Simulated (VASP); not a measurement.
Set up this calculation in VASP 6.6.1, as the native input.

```
Task                   : single point
Functional             : PBE
Potentials or basis    : VASP PAW PBE potentials, release 64 (Be, Te)
Cutoff                 : 520 eV
k mesh                 : 3 × 3 × 4
Occupations            : gaussian, width 0.1 eV
Spin                   : no spin polarisation
Dipole correction      : no
Further INCAR settings : ALGO = Normal; EDIFF = 1e-06; NBANDS = 30
```

The structure of BeTe3 lies in POSCAR:

```
BeTe3
1.0
    7.4821604900      0.0000000000      0.0000000000
   -3.7410802500      6.4797410600      0.0000000000
    0.0000000000      0.0000000000      5.7541269500
Be Te
2 6
Direct
    0.3333333300      0.6666666700      0.7500000000
    0.6666666700      0.3333333300      0.2500000000
    0.1664760400      0.3329520800      0.2500000000
    0.6670479200      0.8335239600      0.2500000000
    0.1664760400      0.8335239600      0.2500000000
    0.8335239600      0.6670479200      0.7500000000
    0.3329520800      0.1664760400      0.7500000000
    0.8335239600      0.1664760400      0.7500000000
```

The cell was generated, and may not be a known phase.

One way to write it, as run:

INCAR

```
SYSTEM = BeTe3
PREC     = Accurate       ! precision mode
ENCUT    = 520            ! plane-wave cutoff, eV
EDIFF    = 1E-6           ! SCF threshold, eV
ISMEAR   = 0              ! smearing method
SIGMA    = 0.1            ! smearing width, eV
LREAL    = .FALSE.        ! projectors in reciprocal space
LASPH    = .TRUE.         ! aspherical terms in the spheres
NELM     = 60             ! most SCF steps
ALGO     = Normal         ! electronic algorithm
ISIF     = 2              ! what is computed and relaxed
LWAVE    = .FALSE.        ! write WAVECAR
LCHARG   = .FALSE.        ! write CHGCAR
GGA      = PE             ! functional
NBANDS   = 30             ! bands
```

KPOINTS

```
Automatic mesh
0
G
  3 3 4
  0 0 0
```

Potentials or basis: VASP PAW PBE potentials, release 64 (Be, Te).

The run is started by

```console
$ cat potpaw_PBE.64/Be/POTCAR potpaw_PBE.64/Te/POTCAR > POTCAR
$ mpirun -np 1 vasp_std > vasp.out
```

It gave:

| Item | Value |
| --- | --- |
| Pressure | -8.2 GPa |
| Largest force | 0.237 eV/Å |
| Band gap on the k mesh | zero (bands 20 and 21 overlap by 0.56 eV) |

Caveat: the cell stands under tension; semilocal functionals underestimate gaps, and a narrow one can read as zero; spin-orbit coupling is left out, which moves the levels of the heavy elements; this functional lacks dispersion, which binds layers or chains, so the pressure and a relaxed spacing across them are unreliable.

It took 35 s on 1 thread of Intel(R) Xeon(R) 6975P-C (Granite Rapids), with other jobs on the host, peak memory 0.39 GiB.
